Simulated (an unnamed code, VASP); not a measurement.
**One calculation of Sr, two programs**

INCAR

```
PREC = Accurate
ENCUT = 600
EDIFF = 1E-6
ISMEAR = -1
SIGMA = 0.08
LREAL = F
LASPH = T
NELM = 100
ALGO = Normal
ISIF = 3
LWAVE = F
LCHARG = F
GGA = PE
IBRION = 2
NSW = 100
EDIFFG = -0.005
```

File KPOINTS:

```
Automatic mesh
0
Gamma
  11 11 6
```

Contents of POSCAR:

```
Sr
1.0
    3.6234121306      0.0000000000      0.0000000000
   -1.8117060653      3.1379669535      0.0000000000
    0.0000000000      0.0000000000      5.8699276516
Sr
2
Direct
    0.3333333333      0.6666666667      0.2500000000
    0.6666666667      0.3333333333      0.7500000000
```

Input for the unnamed code:

```yaml
crystal:
  lattice:
    - [3.6234121306, 0.0, 0.0]
    - [-1.8117060653, 3.1379669535, 0.0]
    - [0.0, 0.0, 5.8699276516]
  atoms:
    - { symbol: Sr, position: [0.3333333333, 0.6666666667, 0.25] }
    - { symbol: Sr, position: [0.6666666667, 0.3333333333, 0.75] }
kpoints:
  mp_grid: { grid: [11, 11, 6] }
scf:
  occupations: { method: fermi_dirac, width: 0.08 }
hamiltonian:
  xc: pbe
  pseudopotentials: { kind: paw }
output:
  forces: true
  stress: true
relax:
  f_tol: 0.005
  max_steps: 80
  cell: {}
```

Alike in both runs: task relaxation of cell and atoms; functional PBE; k mesh 11 × 11 × 6; occupations fermi-dirac, width 0.08 eV; no spin polarisation.

|  | VASP | unnamed code |
| --- | --- | --- |
| version | VASP 6.6.1 | unnamed code |
| potentials or method | VASP PAW PBE potentials, release 64 (Sr_sv) | PAW with the unnamed code's default frozen-core files, scalar-relativistic |
| plane-wave cutoff (eV) | 600 | 420 |
| valence electrons in the cell | 20 | 20 |

VASP gave:

```
relaxed volume (Å³/atom)                                     : 55.19
relaxed cell length with the largest relative difference (Å) : 4.267
```

Q: Which values does the unnamed code return?

A: Relaxed volume (Å³/atom): 55.25; relaxed cell length with the largest relative difference (Å): 4.270.

Noted on VASP's run: the volume moved by over 15 %.
